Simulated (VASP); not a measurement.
Crystal: Si2Ge.

```xyz
3
Lattice="2.9629 0.0000 0.0000 -1.4814 2.5659 0.0000 0.0000 0.0000 7.2734" Properties=species:S:1:pos:R:3 pbc="T T T"
Si    0.0000    1.7106    4.7740
Si    1.4814    0.8553    2.4994
Ge    0.0000    0.0000    0.0000
```

The cell was generated, and may not be a known phase.

```yaml
Program: VASP 6.6.1
Task: relaxation of cell and atoms
Functional: PBE
Potentials_or_basis: VASP PAW PBE potentials, release 64 (Si, Ge_d)
Cutoff: 500 eV
k_mesh: 7 × 7 × 3
Occupations: gaussian, width 0.2 eV
Spin: no spin polarisation
```

At the start: pressure -6.2 GPa; volume 18.43 Å³/atom.

Q: Where does the relaxation end?

A: Over 6 steps the energy falls by 46.8 meV/atom and the volume is 16.49 Å³/atom (-10.5 %); space group P-3m1 (No. 164, to 0.1 Å) before and after.

Step by step:
```
step  energy change (eV)  largest force (eV/Å)  pressure (GPa)  volume (Å³)
   1              0.0000                0.3038           -6.15        55.30
   2             -0.1316                0.2140           -0.39        49.82
   3             -0.1325                0.2022            0.21        49.40
   4             -0.1325                0.1990            0.38        49.28
   5             -0.1368                0.1378            0.35        49.34
   6             -0.1405                0.0271            0.34        49.47
```

Final structure:
```yaml
crystal:
  lattice:
    - [2.83031, 0.00000, 0.00000]
    - [-1.41516, 2.45112, 0.00000]
    - [0.00000, 0.00000, 7.13126]
  atoms:
    - { symbol: Si, position: [0.33333, 0.66667, 0.64951] }
    - { symbol: Si, position: [0.66667, 0.33333, 0.35049] }
    - { symbol: Ge, position: [0.00000, 0.00000, 0.00000] }
```

Cost: the PBE cell relaxation behind this (3 atoms in its input) took 56 s of wall time on one MPI rank of Intel Xeon (Emerald Rapids). The command was `mpirun -np 1 vasp_std > vasp.out`. The host was shared with other jobs, which can slow a run.
